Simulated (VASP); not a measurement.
# C in VASP: single point with PBE+D3(BJ)

Aim: the single point of C with PBE+D3(BJ).

Everything below comes from runs of VASP 6.6.1. Logs are shortened: lines on timing, memory, paths and dates and some standing lists are left out, and cuts for length are marked.

## Step 1: The cell of the first run

The cell holds a slab with vacuum, 2 atoms: a = 2.466 Å, b = 2.466 Å, c = 18.000 Å, α = 90.00°, β = 90.00°, γ = 120.00°.

## Step 2: Single point, PBE+D3(BJ)

File INCAR:

```
SYSTEM = C
PREC = Accurate
ENCUT = 520
EDIFF = 1E-6
ISMEAR = 0
SIGMA = 0.05
LREAL = .FALSE.
LASPH = .TRUE.
NELM = 120
ALGO = Normal
ISIF = 2
LWAVE = .FALSE.
LCHARG = .FALSE.
LDIPOL = .TRUE.
IDIPOL = 3
DIPOL = 0.5 0.5 0.500
GGA = PE
IVDW = 12
NBANDS = 11
GGA_COMPAT = .FALSE.
NELMDL = -8
```

File KPOINTS:

```
regular mesh
0
G
  48 48 1
  0 0 0
```

File POSCAR:

```
C
1.0
    2.4657310124      0.0000000000      0.0000000000
   -1.2328655062      2.1353856956      0.0000000000
    0.0000000000      0.0000000000     18.0000206375
C
2
Direct
    0.3333333333      0.6666666667      0.5000000000
    0.6666666667      0.3333333333      0.5000000000
```

Potentials or basis: VASP PAW PBE potentials, release 64 (C).

On the command line:

```
cat potpaw_PBE.64/C/POTCAR > POTCAR
mpirun -np 1 vasp_std > vasp.out
```

OUTCAR:

```text
SYSTEM = C
   PREC = Accurate
   ENCUT = 520
   EDIFF = 1E-6
   ISMEAR = 0
   LREAL = .FALSE.
   LASPH = .TRUE.
   NELM = 120
   ISIF = 2
   GGA = PE
   IVDW = 12
   NELMDL = -8
 IVDW          = 12

 ion  position               nearest neighbor table
   1  0.333  0.667  0.500-   2 1.42   2 1.42   2 1.42
   2  0.667  0.333  0.500-   1 1.42   1 1.42   1 1.42

  LATTYP: Found a hexagonal cell.
 ALAT       =     2.4657310124
 C/A-ratio  =     7.3000747231

  Lattice vectors:

 A1 = (   2.4657310124,   0.0000000000,   0.0000000000)
 A2 = (  -1.2328655062,   2.1353856956,   0.0000000000)
 A3 = (   0.0000000000,   0.0000000000,  18.0000206375)

Analysis of symmetry for initial positions (statically):
=====================================================================
 Subroutine PRICEL returns:
 Original cell was already a primitive cell.

 Routine SETGRP: Setting up the symmetry group for a
 hexagonal supercell.

 Subroutine GETGRP returns: Found 24 space group operations
 (whereof 24 operations were pure point group operations)
 out of a pool of 24 trial point group operations.

The static configuration has the point symmetry D_6h.

Analysis of symmetry for dynamics (positions and initial velocities):
=====================================================================
 Subroutine PRICEL returns:
 Original cell was already a primitive cell.

 Routine SETGRP: Setting up the symmetry group for a
 hexagonal supercell.

 Subroutine GETGRP returns: Found 24 space group operations
 (whereof 24 operations were pure point group operations)
 out of a pool of 24 trial point group operations.

The dynamic configuration has the point symmetry D_6h.

 Subroutine INISYM returns: Found 24 space group operations
 (whereof 24 operations are pure point group operations),
 and found     1 'primitive' translations

----------------------------------------------------------------------------------------

                                     Primitive cell

  volume of cell :      94.7753

  direct lattice vectors                    reciprocal lattice vectors
     2.465731012  0.000000000  0.000000000     0.405559242  0.234149737  0.000000000
    -1.232865506  2.135385696  0.000000000     0.000000000  0.468299475  0.000000000
     0.000000000  0.000000000 18.000020638     0.000000000  0.000000000  0.055555492

  length of vectors
[... 96 lines left out ...]
   EFERMI =   0.00;   METHOD = LEGACY
   ISMEAR =     0;   SIGMA  =   0.05  broadening in eV -4-tet -1-fermi 0-gaus
   EFERMI_NEDOS =   21; number of points for ismear=-14 and -15
   IALGO  =     38    algorithm
   IMIX   =      4    mixing-type and parameters
     AMIX     =   0.40;   BMIX     =  1.00
     AMIX_MAG =   1.60;   BMIX_MAG =  1.00
  volume/ion in A,a.u.               =      47.39       319.79
  Fermi-wavevector in a.u.,A,eV,Ry     =   0.718136  1.357080  7.016780  0.515719
  Thomas-Fermi vector in A             =   1.806996
   LORBIT       =      0    0 simple, 1 ext, 2 COOP (PROOUT), +10 PAW based schemes
   GGA     = PE    functional components
   LHFCALC =     F    Hartree Fock is set to
   AEXX    =    0.0000 exact exchange contribution
   IVDW    =    12    specifies the selected vdW correction
   LEPSILON=     F    determine dielectric tensor
   LRPA    =     F    only Hartree local field effects (RPA)
 non-spin polarized calculation
 Gauss-broadening in eV      SIGMA  =   0.05
  energy-cutoff  :      520.00
  volume of cell :       94.78
 maximum number of plane-waves:      2598
   NGX =  9   NGY =  9   NGZ = 67

 dipolmoment           0.000000      0.000000     -0.000000 electrons x Angstroem

 number of electron       7.9999997 magnetization

 dipolmoment           0.000000      0.000000      0.000000 electrons x Angstroem

 Free energy of the ion-electron system (eV)
  ---------------------------------------------------
  ext. energy  EPLUGINS =         0.00000000
  ---------------------------------------------------
  free energy    TOTEN  =       -18.45176610 eV

  energy without entropy =      -18.45171713  energy(sigma->0) =      -18.45174162

 E-fermi :  -2.5749     XC(G=0):  -2.3958

 val. band max:       -2.5748664756   @ k =   0.3333   0.3333   0.0000
 cond. band min:      -2.5748664703   @ k =   0.3333   0.3333   0.0000
 fundamental gap:      0.0000000053
 Fermi energy:        -2.5748664717

 k-point     1 :       0.0000    0.0000    0.0000
  band No.  band energies     occupation
      1     -22.0999      2.00000
      2     -10.1942      2.00000
      3      -5.6209      2.00000
      4      -5.6209      2.00000
      5       0.6841      0.00000
      6       1.5062      0.00000
      7       1.9203      0.00000
      8       3.1166      0.00000
      9       3.6631      0.00000
     10       5.7326      0.00000
     11       5.7326      0.00000
[... 309 lines left out ...]
 k-point    24 :       0.4792    0.0000    0.0000
  band No.  band energies     occupation
      1     -17.0236      2.00000
      2     -15.6349      2.00000
      3      -8.9882      2.00000
      4      -5.0022      2.00000
      5      -0.8145      0.00000
      6       4.7990      0.00000
      7       7.9809      0.00000
      8       8.8626      0.00000
      9       9.2639      0.00000
     10       9.4583      0.00000
     11      10.1161      0.00000

 [... further k-points ...]

------------------------ aborting loop because EDIFF is reached ----------------------------------------

 vacuum level on the upper side and lower side of the slab       (xc-potential included)        -0.095        -0.095

 Edisp (eV)   -0.17728

 E8    (eV) :    -0.0555

  FORCE on cell =-STRESS in cart. coord.  units (eV):
  Direction    XX          YY          ZZ          XY          YZ          ZX
  --------------------------------------------------------------------------------------
  -------------------------------------------------------------------------------------
  Total       0.07489     0.07489    -0.01156     0.00000     0.00000     0.00000
  in kB       1.26609     1.26609    -0.19548     0.00000     0.00000     0.00000
  external pressure =        0.78 kB  Pullay stress =        0.00 kB

 VOLUME and BASIS-vectors are now :
 -----------------------------------------------------------------------------
  energy-cutoff  :      520.00
  volume of cell :       94.78
      direct lattice vectors                 reciprocal lattice vectors
     2.465731012  0.000000000  0.000000000     0.405559242  0.234149737  0.000000000
    -1.232865506  2.135385696  0.000000000     0.000000000  0.468299475  0.000000000
     0.000000000  0.000000000 18.000020638     0.000000000  0.000000000  0.055555492

 POSITION                                       TOTAL-FORCE (eV/Angst)
 -----------------------------------------------------------------------------------
     -0.00000      1.42359      9.00001         0.000000      0.000000      0.000000
      1.23287      0.71180      9.00001         0.000000      0.000000     -0.000000
 -----------------------------------------------------------------------------------
    total drift:                                0.000000      0.000000     -0.000000

  FREE ENERGIE OF THE ION-ELECTRON SYSTEM (eV)
  ---------------------------------------------------
  free  energy   TOTEN  =       -18.6290491486 eV

  energy  without entropy=      -18.6290001738  energy(sigma->0) =      -18.62902466

 vacuum level on the upper side and lower side of the slab         1.618         1.618
```

OSZICAR:

```text
N       E                     dE             d eps       ncg     rms          rms(c)
DAV:   1     0.523155467030E+02    0.52316E+02   -0.33371E+03  4822   0.533E+02
DAV:   2    -0.145764687008E+02   -0.66892E+02   -0.57388E+02  6615   0.122E+02
DAV:   3    -0.196621461625E+02   -0.50857E+01   -0.50153E+01  6553   0.405E+01
[... 15 lines left out ...]
DAV:  19    -0.184517473086E+02   -0.11984E-04   -0.14013E-06  5720   0.463E-03    0.296E-03
DAV:  20    -0.184517632707E+02   -0.15962E-04   -0.37579E-07  5245   0.262E-03    0.746E-04
DAV:  21    -0.184517649909E+02   -0.17202E-05   -0.11435E-08  5558   0.543E-04    0.350E-04
DAV:  22    -0.184517660493E+02   -0.10584E-05   -0.22215E-08  5079   0.482E-04    0.211E-05
DAV:  23    -0.184517661047E+02   -0.55412E-07   -0.40942E-10  5754   0.726E-05
   1 F= -.18629049E+02 E0= -.18629025E+02  d E =-.489748E-04
```

Run time: 4.1 min. Hardware: 1 thread of Intel Xeon 8481C, shared host; peak memory 0.33 GiB.

Results:

```yaml
Free_energy: -18.6290 eV
Band_gap_on_the_k_mesh: zero (filled and empty bands touch)
Dispersion_energy_per_atom: -0.089 eV
```
